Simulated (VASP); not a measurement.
A run of VASP 6.6.1 is set up as follows.

File INCAR:

```
SYSTEM = Mg
PREC     = Accurate       ! precision mode
ENCUT    = 600            ! plane-wave cutoff, eV
EDIFF    = 1E-7           ! SCF threshold, eV
ISMEAR   = 0              ! smearing method
SIGMA    = 0.1            ! smearing width, eV
LREAL    = .FALSE.        ! projectors in reciprocal space
LASPH    = .TRUE.         ! aspherical terms in the spheres
NELM     = 80             ! most SCF steps
ALGO     = Fast           ! electronic algorithm
ISIF     = 3              ! what is computed and relaxed
LWAVE    = .FALSE.        ! write WAVECAR
LCHARG   = .FALSE.        ! write CHGCAR
GGA      = PS             ! functional
IBRION   = 2              ! ionic algorithm
NSW      = 70             ! ionic steps
EDIFFG   = -0.004         ! ionic threshold
PSTRESS  = 1000.0
```

File KPOINTS:

```
regular mesh
0
G
  18 18 10
  0 0 0
```

POSCAR

```
Mg
1.0
    2.5910027770      0.0000000000      0.0000000000
   -1.2955013885      2.2438742262      0.0000000000
    0.0000000000      0.0000000000      4.1906685364
Mg
2
Direct
    0.3333333333      0.6666666667      0.2500000000
    0.6666666667      0.3333333333      0.7500000000
```

Potentials or basis: VASP PAW PBE potentials, release 64 (Mg).

The run is started by

```bash
$ cat potpaw_PBE.64/Mg/POTCAR > POTCAR
$ mpirun -np 1 vasp_std > vasp.out
```

(1) What does it give for the space group after relaxing (to 0.1 Å)?

(2) Estimate the band gap on the k mesh.

## Answers

(1) P6_3/mmc (No. 194).

(2) zero (bands 2 and 3 overlap by 2.22 eV).

Caveat: the cell is relaxed towards a set pressure, so the run minimises the enthalpy, not the energy.

Run time: the PBEsol cell relaxation behind this (2 atoms in its input) took 2.6 min of wall time on one MPI rank of Intel Xeon (Emerald Rapids). The host was shared, so the time is rough.
